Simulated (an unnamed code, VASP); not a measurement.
# Ru: VASP beside the unnamed code

POSCAR

```
Ru
1.0
    0.0000000000      2.7774872564      2.7774872564
    2.7774872564      0.0000000000      2.7774872564
    2.7774872564      2.7774872564      0.0000000000
Ru
2
Direct
    0.1250000000      0.1250000000      0.1250000000
    0.8750000000      0.8750000000      0.8750000000
```

The input INCAR.step1:

```
ALGO     = Normal         # electronic algorithm
EDIFF    = 1E-4           # SCF threshold, eV
ENCUT    = 520            # plane-wave cutoff, eV
GGA      = PE             # functional
ISMEAR   = -1             # smearing method
LASPH    = True           # aspherical terms in the spheres
LCHARG   = False          # write CHGCAR
LREAL    = False          # projectors in reciprocal space
LWAVE    = True           # write WAVECAR
NBANDS   = 21             # bands
NELM     = 80             # most SCF steps
PREC     = Accurate       # precision mode
SIGMA    = 0.1            # smearing width, eV
```

The input INCAR.step2:

```
ALGO     = Normal         # electronic algorithm
EDIFF    = 1E-6           # SCF threshold, eV
ENCUT    = 520            # plane-wave cutoff, eV
ISIF     = 2              # what is computed and relaxed
ISMEAR   = -1             # smearing method
ISTART   = 1            
LASPH    = True           # aspherical terms in the spheres
LCHARG   = True           # write CHGCAR
LELF     = True           # ELF
LMIXTAU  = True         
LREAL    = False          # projectors in reciprocal space
LVHAR    = True         
LWAVE    = False          # write WAVECAR
METAGGA  = R2SCAN         # meta-GGA
NBANDS   = 21             # bands
NELM     = 80             # most SCF steps
PREC     = Accurate       # precision mode
SIGMA    = 0.1            # smearing width, eV
```

Contents of KPOINTS:

```
k-points
0
Gamma
  11 11 11
```

Input for the unnamed code:

```yaml
crystal:
  lattice:
    - [0.0, 2.7774872564, 2.7774872564]
    - [2.7774872564, 0.0, 2.7774872564]
    - [2.7774872564, 2.7774872564, 0.0]
  atoms:
    - { symbol: Ru, position: [0.125, 0.125, 0.125] }
    - { symbol: Ru, position: [0.875, 0.875, 0.875] }
hamiltonian:
  xc: r2scan
  pseudopotentials:
    kind: paw
    paw:
      Ru: "pseudopotentials/Ru.paw"
basis:
  ecutwfc: 500
  fft_grid_basis: typed
kpoints:
  mp_grid: { grid: [11, 11, 11], shift: [0, 0, 0] }
magnetization:
  spin_polarized: false
scf:
  occupations: { method: fermi_dirac, width: 0.1 }
  lower_state_search: "off"
output:
  stress: true
```

Alike in both runs: task single point; functional r2SCAN; k mesh 11 × 11 × 11; occupations fermi-dirac, width 0.1 eV; no spin polarisation.

|  | VASP | unnamed code |
| --- | --- | --- |
| version | VASP 6.6.1 | unnamed code |
| potentials or method | VASP PAW PBE potentials, release 64 (Ru_pv) | plane waves (500 eV) with PAW, scalar-relativistic |
| plane-wave cutoff (eV) | 520 | 500 |
| valence electrons in the cell | 28 | 32 |

The unnamed code gave:

| Property | Result |
| --- | --- |
| pressure (GPa) | -11.4 |

Q: What did VASP give for the same quantities?

A: Pressure (GPa): -10.9.

VASP's potentials were made for PBE, not for r2SCAN. VASP's potentials hold 28 valence electrons a cell and the unnamed code's 32, so a difference there can come from the potentials and not from the codes.

Time and hardware:

- unnamed code: 8.8 s of wall time on 1 thread of an Intel Xeon Platinum 8259CL (Skylake/Cascade Lake), started by `dft run input.yaml --threads 1 --pin off --max-ram 3584MiB --backend cpu --events-out ev --progress --plain --runs-dir out`.

Each time is that of a single run on a shared host, so it is rough. A run may also have computed things that aren't shown. The unnamed code was a development build. These times show the scale of the cost.
